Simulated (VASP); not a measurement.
Input of a VASP 6.6.1 run:

The input INCAR:

```
SYSTEM = PbO2
  PREC = Accurate
  ENCUT = 520
  EDIFF = 1E-6
  ISMEAR = 0
  SIGMA = 0.1
  LREAL = .FALSE.
  LASPH = .TRUE.
  NELM = 100
  ALGO = Normal
  ISIF = 2
  LWAVE = .FALSE.
  LCHARG = .TRUE.
  GGA = PS
  LELF = .TRUE.
  LVHAR = .TRUE.
  NBANDS = 20
```

KPOINTS

```
regular mesh
0
G
  14 14 14
  0 0 0
```

File POSCAR:

```
PbO2
1.0
    0.0000000000      2.6731347254      2.6731347254
    2.6731347254      0.0000000000      2.6731347254
    2.6731347254      2.6731347254      0.0000000000
Pb O
1 2
Direct
    0.0000000000      0.0000000000      0.0000000000
    0.2500000000      0.2500000000      0.2500000000
    0.7500000000      0.7500000000      0.7500000000
```

Potentials or basis: VASP PAW PBE potentials, release 64 (Pb_d, O).

The run is started by

```sh
$ cat potpaw_PBE.64/Pb_d/POTCAR potpaw_PBE.64/O/POTCAR > POTCAR
$ mpirun -np 1 vasp_std > vasp.out
```

What does it give for the band gap on the k mesh?

Zero (bands 13 and 14 overlap by 1.30 eV).

Estimate the pressure.

-1.2 GPa.

Caveat: the cell differs from its parent crystal (strained); the PAW data sets were made with another functional, which shifts forces and pressure a little; spin-orbit coupling is left out, which moves the levels of the heavy elements.

Cost: the PBEsol single point behind this (3 atoms in its input) took 29 s of wall time on one MPI rank of Intel Xeon 6975P-C (Granite Rapids). The host was shared with other jobs, which can slow a run.
